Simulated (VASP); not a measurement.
Here is a VASP 6.6.1 calculation.

File INCAR:

```
PREC = Accurate
ENCUT = 520
EDIFF = 1E-6
ISMEAR = 0
SIGMA = 0.1
LREAL = F
LASPH = T
NELM = 100
ALGO = Fast
ISIF = 2
LWAVE = F
LCHARG = F
GGA = PS
NBANDS = 44
```

Contents of KPOINTS:

```
regular mesh
0
Gamma
  12 12 8
```

Contents of POSCAR:

```
CoSn
1.0
    5.1153214985      0.0000000000      0.0000000000
   -2.5576607492      4.4299983662      0.0000000000
    0.0000000000      0.0000000000      4.2125385875
Co Sn
3 3
Direct
    0.0000000000      0.5000000000      0.0000000000
    0.5000000000      0.5000000000      0.0000000000
    0.5000000000      0.0000000000      0.0000000000
    0.6666666667      0.3333333333      0.5000000000
    0.3333333333      0.6666666667      0.5000000000
    0.0000000000      0.0000000000      0.0000000000
```

Potentials or basis: VASP PAW PBE potentials, release 64 (Co, Sn_d).

The run is started by

```bash
$ cat potpaw_PBE.64/Co/POTCAR potpaw_PBE.64/Sn_d/POTCAR > POTCAR
$ mpirun -np 1 vasp_std > vasp.out
```

(1) Predict the band gap on the k mesh.

(2) Predict the pressure.

## Answers

(1) zero (an odd number of electrons rules out a gap without spin polarisation).

(2) 4.7 GPa.

Caveat: the cell differs from its parent crystal (biaxial strain in the a-b plane: -2.0 %, then relaxed in part); the stress differs along the axes, from -0 to 7 GPa; the PAW data sets were made with another functional, which shifts forces and pressure a little; spin-orbit coupling is left out, which moves the levels of the heavy elements; the run has no spin polarisation.

Timing: the PBEsol single point behind this (6 atoms in its input) needed 10 min of wall time on one MPI rank of Intel Xeon 8259CL. The host was shared with other jobs, which can slow a run.
